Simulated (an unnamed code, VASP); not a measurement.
Two plane-wave programs on Sb

```
Sb
1.0
     3.27163    0.00000    0.00000
    -1.63581    2.83331    0.00000
     0.00000    0.00000   11.07822
Sb
4
Direct
  0.00000 0.00000 0.00000
  0.00000 0.00000 0.50000
  0.33333 0.66667 0.25000
  0.66667 0.33333 0.75000
```

Alike in both runs: functional LDA; k mesh 11 × 11 × 3; occupations fermi-dirac, width 0.1 eV; no spin polarisation.

The unnamed code relaxed the structure, and its values are those at the end. VASP's run is a single point on that final structure, the one shown.

|  | VASP | unnamed code |
| --- | --- | --- |
| version | VASP 6.6.1 | unnamed code |
| potentials or method | VASP PAW LDA potentials, release 64 (Sb), cutoff 520 eV | plane waves (420 eV) with PAW, scalar-relativistic |
| valence electrons in the cell | 20 | 60 |

The unnamed code gave:

- pressure (GPa): 0.0

Task: Estimate VASP's values.

Result: Pressure (GPa): 0.1.

LDA's correlation is that of Perdew and Zunger in VASP and of Perdew and Wang (1992) in the unnamed code. VASP's potentials hold 20 valence electrons a cell and the unnamed code's 60, so a difference there can come from the potentials and not from the codes.

Neither program's run includes spin-orbit coupling.

Cost of the runs:

|  | unnamed code | VASP |
| --- | --- | --- |
| wall time | 14 s | not given |
| run on | 2 threads | 1 core |
| processor | Arm Neoverse V1 | AMD EPYC 7R13 (Zen 3) |
| launch command | `dft run input.yaml --threads 2 --pin off --max-ram 5120MiB --backend cpu --events-out ev --progress --plain --runs-dir out` | `mpirun -np 1 vasp_std > vasp.out` |

Each time is that of a single run on a host shared with other jobs, which can slow it. The unnamed code's time covers its whole relaxation, of 6 steps. The unnamed code was a development build.
